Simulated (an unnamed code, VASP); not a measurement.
TaF in VASP and in the unnamed code

```
Ta F
1.0
     0.00000    2.40427    2.40427
     2.40427    0.00000    2.40427
     2.40427    2.40427    0.00000
Ta F
1 1
Direct
  0.50000 0.50000 0.50000
  0.00000 0.00000 0.00000
```

Change from the starting cell: species swapped into the SmAs type (Fm-3m, No. 225).

Alike in both runs: functional PBE; k mesh 7 × 7 × 7; occupations gaussian, width 0.2 eV; no spin polarisation.

The unnamed code relaxed the structure, and its values are those at the end. VASP's run is a single point on that final structure, the one shown.

|  | VASP | unnamed code |
| --- | --- | --- |
| version | VASP 6.6.1 | unnamed code |
| potentials or method | VASP PAW PBE potentials, release 64 (Ta_pv, F) | scalar-relativistic, plane waves, PAW |
| plane-wave cutoff (eV) | 600 | 420 |
| valence electrons in the cell | 18 | 20 |

VASP gave:

| Quantity | Value |
| --- | --- |
| gap on the k mesh at the Fermi level (eV) | none |
| pressure (GPa) | -0.6 |

**Question.** Which values does the unnamed code return?

**Answer.** gap on the k mesh at the Fermi level (eV): none; pressure (GPa): -0.5.

A gap of «none» marks a metal or a gap that the smearing closes. VASP's potentials hold 18 valence electrons a cell and the unnamed code's 20, so a difference there can come from the potentials and not from the codes.

Neither program's run includes spin-orbit coupling.

Run times:

- unnamed code: 2.9 s of wall time on 1 thread of an Arm Neoverse V2, started by `dft run input.yaml --threads 1 --pin off --max-ram 2560MiB --backend cpu --events-out ev --progress --plain --runs-dir out`.

Each time is that of a single run on a shared host, so it is rough. The unnamed code's time covers its whole relaxation, of 4 steps. The unnamed code was a development build. These times show the scale of the cost.
